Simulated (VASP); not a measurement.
The system is AlZn8Ga15O32.

```xyz
56
Lattice="8.3251 0.0000 0.0000 0.0000 8.3251 0.0000 0.0000 0.0000 8.3251" Properties=species:S:1:pos:R:3 pbc="T T T"
Zn    7.2940    3.1090    3.1372
Zn    3.1279    7.2501    3.1152
Zn    3.1258    3.1062    7.2884
Zn    1.0485    1.0404    1.0339
Zn    7.2807    7.2561    7.3048
Zn    5.2083    5.2253    1.0741
Zn    5.2004    1.0512    5.1718
Zn    1.0464    5.2097    5.1987
Ga    4.1600    0.0169    8.3179
Ga    6.2192    2.0897    0.0195
Ga    6.2200    8.2813    2.1011
Ga    0.0218    4.1867    0.0072
Ga    2.0900    6.2235    0.0194
Ga    8.3006    8.3067    4.1549
Ga    4.1554    4.1661    4.1287
Ga    2.0583    2.0713    4.1196
Ga    2.0921    4.1425    2.0660
Ga    4.1562    2.1084    2.0881
Ga    6.2858    6.2233    4.1816
Ga    2.0822    8.3249    6.2744
Ga    6.2542    4.1607    6.2286
Ga    8.3116    2.1028    6.2425
Ga    4.1823    6.2485    6.2613
O     4.2617    0.0890    1.9924
O     6.1534    2.0133    1.9950
O     4.2526    1.9570    0.0922
O     6.1219    0.0692    0.1331
O     0.1042    4.2049    1.9715
O     2.0243    6.1301    2.0056
O     0.0714    6.1448    0.1026
O     1.9712    4.2286    0.0757
O     0.0816    0.0937    6.1531
O     2.0075    1.9740    6.1596
O     0.0800    1.9669    4.2531
O     1.9405    0.0715    4.2580
O     2.1968    2.2245    2.1252
O     4.0497    4.1037    2.1781
O     4.0627    2.1909    4.1216
O     2.1729    4.0436    4.1004
O     4.2493    4.2720    6.1260
O     6.1449    6.1754    6.1251
O     4.2529    6.1867    4.2992
O     6.1345    4.2674    4.2456
O     6.3781    6.3644    2.1948
O     8.2336    8.2162    2.1953
O     8.2462    6.3104    4.0714
O     6.3013    8.2483    4.0794
O     6.3331    2.1583    6.3029
O     8.2040    4.0398    6.3115
O     8.2192    2.1715    8.2260
O     6.3320    4.0674    8.3037
O     2.1237    6.3592    6.3665
O     4.0541    8.2340    6.3525
O     4.0704    6.3436    8.2333
O     2.2073    8.2380    8.2105
Al    8.2877    6.2445    2.0599
```

* Program: VASP 6.6.1
* Task: relaxation of volume and atoms at fixed shape
* Functional: PBEsol
* Potentials or basis: VASP PAW PBE potentials, release 64 (Zn, Ga_d, O, Al)
* Cutoff: 700 eV
* k mesh: 1 × 1 × 1, shifted
* Occupations: fermi-dirac, width 0.05 eV
* Spin: no spin polarisation

At the start: pressure 0.9 GPa; volume 10.30 Å³/atom.

How do energy, volume and symmetry change on relaxing?

Over 12 steps the energy falls by 13.8 meV/atom and the volume is 10.33 Å³/atom (+0.3 %); space group C2 (No. 5, to 0.1 Å) before, R-3m (No. 166, to 0.1 Å).

Step by step:
```tsv
step	energy change (eV)	largest force (eV/Å)	pressure (GPa)	volume (Å³)
1	0.0000	1.5724	0.85	576.98
2	-0.5767	0.7838	-0.91	581.58
3	-0.5996	0.6075	-0.69	580.82
4	-0.7241	0.2452	0.33	577.92
5	-0.7254	0.2388	0.45	577.60
6	-0.7560	0.1881	-0.25	579.32
7	-0.7561	0.1880	-0.28	579.39
8	-0.7657	0.1140	0.06	578.41
9	-0.7658	0.1230	0.12	578.27
10	-0.7694	0.0788	0.01	578.64
11	-0.7697	0.0636	-0.05	578.79
12	-0.7714	0.0293	0.02	578.63
```

Final structure:
```yaml
crystal:
  lattice:
    - [8.33300, 0.00000, 0.00000]
    - [0.00000, 8.33300, 0.00000]
    - [0.00000, 0.00000, 8.33300]
  atoms:
    - { symbol: Zn, position: [0.87564, 0.37651, 0.37411] }
    - { symbol: Zn, position: [0.37299, 0.87343, 0.37394] }
    - { symbol: Zn, position: [0.37357, 0.37485, 0.87526] }
    - { symbol: Zn, position: [0.12334, 0.12322, 0.12659] }
    - { symbol: Zn, position: [0.87563, 0.87348, 0.87732] }
    - { symbol: Zn, position: [0.62673, 0.62625, 0.12673] }
    - { symbol: Zn, position: [0.62502, 0.12430, 0.62470] }
    - { symbol: Zn, position: [0.12388, 0.62582, 0.62423] }
    - { symbol: Ga, position: [0.49955, 0.99990, 0.00090] }
    - { symbol: Ga, position: [0.75000, 0.24978, 0.00075] }
    - { symbol: Ga, position: [0.75109, 0.99838, 0.24990] }
    - { symbol: Ga, position: [0.99890, 0.50103, 0.00150] }
    - { symbol: Ga, position: [0.24848, 0.75040, 0.00168] }
    - { symbol: Ga, position: [0.00054, 0.99800, 0.49898] }
    - { symbol: Ga, position: [0.49917, 0.50036, 0.50018] }
    - { symbol: Ga, position: [0.24920, 0.24960, 0.49987] }
    - { symbol: Ga, position: [0.24831, 0.50089, 0.25074] }
    - { symbol: Ga, position: [0.49981, 0.25021, 0.25032] }
    - { symbol: Ga, position: [0.75113, 0.74874, 0.49929] }
    - { symbol: Ga, position: [0.24920, 0.99944, 0.75051] }
    - { symbol: Ga, position: [0.74958, 0.49986, 0.75044] }
    - { symbol: Ga, position: [0.99915, 0.24946, 0.74989] }
    - { symbol: Ga, position: [0.49992, 0.75027, 0.75061] }
    - { symbol: O, position: [0.51168, 0.01036, 0.23961] }
    - { symbol: O, position: [0.73941, 0.23788, 0.23930] }
    - { symbol: O, position: [0.51078, 0.23879, 0.01205] }
    - { symbol: O, position: [0.73833, 0.01110, 0.01172] }
    - { symbol: O, position: [0.00916, 0.51846, 0.24076] }
    - { symbol: O, position: [0.23093, 0.74000, 0.24061] }
    - { symbol: O, position: [0.00941, 0.74022, 0.01921] }
    - { symbol: O, position: [0.23750, 0.51178, 0.01231] }
    - { symbol: O, position: [0.01058, 0.00985, 0.73848] }
    - { symbol: O, position: [0.23755, 0.23830, 0.73872] }
    - { symbol: O, position: [0.01052, 0.23750, 0.51039] }
    - { symbol: O, position: [0.23858, 0.01085, 0.51166] }
    - { symbol: O, position: [0.26010, 0.26158, 0.26133] }
    - { symbol: O, position: [0.48776, 0.48960, 0.26129] }
    - { symbol: O, position: [0.48826, 0.26121, 0.48868] }
    - { symbol: O, position: [0.26056, 0.48833, 0.48894] }
    - { symbol: O, position: [0.51053, 0.51166, 0.73911] }
    - { symbol: O, position: [0.73928, 0.73874, 0.73873] }
    - { symbol: O, position: [0.51161, 0.73892, 0.51088] }
    - { symbol: O, position: [0.73813, 0.51081, 0.51185] }
    - { symbol: O, position: [0.76871, 0.75928, 0.26024] }
    - { symbol: O, position: [0.99018, 0.98062, 0.25989] }
    - { symbol: O, position: [0.99022, 0.75885, 0.48181] }
    - { symbol: O, position: [0.76196, 0.98734, 0.48856] }
    - { symbol: O, position: [0.76092, 0.26103, 0.76156] }
    - { symbol: O, position: [0.98843, 0.48909, 0.76210] }
    - { symbol: O, position: [0.98850, 0.26162, 0.98972] }
    - { symbol: O, position: [0.76081, 0.48852, 0.98915] }
    - { symbol: O, position: [0.26041, 0.76081, 0.76246] }
    - { symbol: O, position: [0.48828, 0.98867, 0.76200] }
    - { symbol: O, position: [0.48789, 0.76116, 0.99037] }
    - { symbol: O, position: [0.26070, 0.98866, 0.98917] }
    - { symbol: Al, position: [0.99981, 0.74953, 0.25048] }
```

Caveat: the PAW data sets were made with another functional, which shifts forces and pressure a little.

Timing: the PBEsol cell relaxation behind this (56 atoms in its input) took 74 min of wall time on one MPI rank of AMD EPYC 9R45 (Zen 5). Command: `mpirun -np 1 vasp_std > vasp.out`. The host was shared, so the time is rough.
